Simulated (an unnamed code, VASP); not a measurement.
## Na4AlPS4 in VASP and in the unnamed code

The input INCAR:

```
ALGO = Normal ; EDIFF = 1E-6
ENCUT = 1130 ; GGA = PE
GGA_COMPAT = False ; ISIF = 2
ISMEAR = 0 ; LASPH = True
LCHARG = True ; LELF = True
LREAL = False ; LVHAR = True
LWAVE = False ; NBANDS = 45
NELM = 120 ; PREC = Accurate
SIGMA = 0.1
```

The input KPOINTS:

```
k-points
0
Gamma
  4 4 4
```

File POSCAR:

```
Na4AlPS4
1.0
    0.0000000000      4.3886287900      4.3886287900
    4.3886287900      0.0000000000      4.3886287900
    4.3886287900      4.3886287900      0.0000000000
Na Al P S
4 1 1 4
Direct
    0.3750000000      0.3750000000      0.8750000000
    0.8750000000      0.3750000000      0.3750000000
    0.3750000000      0.3750000000      0.3750000000
    0.3750000000      0.8750000000      0.3750000000
    0.0000000000      0.0000000000      0.0000000000
    0.7500000000      0.7500000000      0.7500000000
    0.8721002100      0.8721002100      0.3836993600
    0.3836993600      0.8721002100      0.8721002100
    0.8721002100      0.8721002100      0.8721002100
    0.8721002100      0.3836993600      0.8721002100
```

Input for the unnamed code:

```yaml
crystal:
  lattice:
    - [0.0, 4.38862879, 4.38862879]
    - [4.38862879, 0.0, 4.38862879]
    - [4.38862879, 4.38862879, 0.0]
  atoms:
    - { symbol: Na, position: [0.375, 0.375, 0.875] }
    - { symbol: Na, position: [0.875, 0.375, 0.375] }
    - { symbol: Na, position: [0.375, 0.375, 0.375] }
    - { symbol: Na, position: [0.375, 0.875, 0.375] }
    - { symbol: Al, position: [0.0, 0.0, 0.0] }
    - { symbol: P, position: [0.75, 0.75, 0.75] }
    - { symbol: S, position: [0.87210021, 0.87210021, 0.38369936] }
    - { symbol: S, position: [0.38369936, 0.87210021, 0.87210021] }
    - { symbol: S, position: [0.87210021, 0.87210021, 0.87210021] }
    - { symbol: S, position: [0.87210021, 0.38369936, 0.87210021] }
basis:
  ecutwfc: 420
kpoints:
  mp_grid: { grid: [4, 4, 4] }
hamiltonian:
  xc: pbe
scf:
  occupations: { method: gaussian, width: 0.1 }
  lower_state_search: "off"
output:
  forces: true
  stress: true
  eigenvalues: true
```

Alike in both runs: task single point; functional PBE; k mesh 4 × 4 × 4; occupations gaussian, width 0.1 eV; no spin polarisation.

|  | VASP | unnamed code |
| --- | --- | --- |
| version | VASP 6.6.1 | unnamed code |
| potentials or method | VASP PAW PBE potentials, release 64 (Na_sv, Al, P, S) | scalar-relativistic, plane waves, PAW |
| plane-wave cutoff (eV) | 1130 | 420 |
| valence electrons in the cell | 68 | 68 |

VASP gave:

```
gap on the k mesh at the Fermi level (eV) : none
rms of the force components (eV/Å)        : 0.014
```

Task: Which values does the unnamed code return?

Result: gap on the k mesh at the Fermi level (eV): none; rms of the force components (eV/Å): 0.071.

Atom by atom the forces differ by 0.061 eV/Å (rms over components). A gap of «none» marks a metal or a gap that the smearing closes. The functional is the same, so the differences come from potentials, cutoffs and numerics.

Cost of the runs:

- unnamed code: 8.1 s of wall time on 1 thread of an Arm Neoverse N1, started by `dft run input.yaml --threads 1 --pin off --max-ram 2560MiB --backend cpu --events-out ev --progress --plain --runs-dir out`.

Each run was timed once on a shared host, so it is rough. A time includes anything else that the run computed. The unnamed code was a development build.
